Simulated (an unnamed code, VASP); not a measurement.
## Tc in VASP and in the unnamed code

The input INCAR:

```
SYSTEM = Tc
ALGO = Normal
EDIFF = 1E-6
ENCUT = 520
GGA = CA
ISIF = 2
ISMEAR = -1
LASPH = .TRUE.
LCHARG = .FALSE.
LREAL = .FALSE.
LWAVE = .FALSE.
NBANDS = 20
NELM = 80
PREC = Accurate
SIGMA = 0.08
```

KPOINTS

```
k-points
0
G
  17 17 9
  0 0 0
```

POSCAR

```
Tc
1.0
    2.7126001687      0.0000000000      0.0000000000
   -1.3563000844      2.3491806565      0.0000000000
    0.0000000000      0.0000000000      4.3980000000
Tc
2
Direct
    0.3333333333      0.6666666667      0.2500000000
    0.6666666667      0.3333333333      0.7500000000
```

Input for the unnamed code:

```yaml
crystal:
  lattice:
    - [2.7126001687, 0.0, 0.0]
    - [-1.3563000844, 2.3491806565, 0.0]
    - [0.0, 0.0, 4.398]
  atoms:
    - { symbol: Tc, position: [0.3333333333, 0.6666666667, 0.25] }
    - { symbol: Tc, position: [0.6666666667, 0.3333333333, 0.75] }
kpoints:
  mp_grid: { grid: [17, 17, 9] }
  band_path:
    path:
      - [0.0, 0.0, 0.0]
      - [0.5, 0.0, 0.0]
      - [0.3333333333, 0.3333333333, 0.0]
      - [0.0, 0.0, 0.0]
      - [0.0, 0.0, 0.5]
      - [0.5, 0.0, 0.5]
      - [0.3333333333, 0.3333333333, 0.5]
      - [0.0, 0.0, 0.5]
      - [0.5, 0.0, 0.5]
    npoints: 5
scf:
  occupations: { method: fermi_dirac, width: 0.08 }
hamiltonian:
  xc: lda
  pseudopotentials: { kind: all_electron, lapw: { basis_error: 0.001 } }
output:
  forces: true
  stress: true
  eigenvalues: true
```

Change from the starting cell: equal xx and yy strain of -1 %.

Alike in both runs: task single point; functional LDA; k mesh 17 × 17 × 9; occupations fermi-dirac, width 0.08 eV; no spin polarisation.

```csv
,VASP,unnamed code
version,VASP 6.6.1,unnamed code
potentials or method,"VASP PAW LDA potentials, release 64 (Tc_pv), cutoff 520 eV","all-electron LAPW, scalar-relativistic"
```

The unnamed code gave:

| Property | Result |
| --- | --- |
| pressure (GPa) | -5.6 |
| traceless stress, the component that is largest in VASP (GPa) | -3.53 |

Task: Which values does VASP return?

Result: Pressure (GPa): -5.5; traceless stress, the component that is largest in VASP (GPa): -3.55.

LDA's correlation is that of Perdew and Zunger in VASP and of Perdew and Wang (1992) in the unnamed code. The unnamed code ran all-electron here, and VASP with PAW potentials.

Cost of the runs:

|  | VASP | unnamed code |
| --- | --- | --- |
| wall time | not given | 44 s |
| run on | 1 core | 1 thread |
| processor | Intel Xeon 8259CL | Intel Xeon Platinum 8375C (Ice Lake) |
| launch command | `mpirun -np 1 vasp_std > vasp.out` | `dft run input.yaml --threads 1 --pin off --max-ram 3072MiB --backend cpu --events-out ev --progress --plain --runs-dir out` |

Each time is that of a single run on a host shared with other jobs, which can slow it. A time includes anything else that the run computed. The unnamed code was a development build.
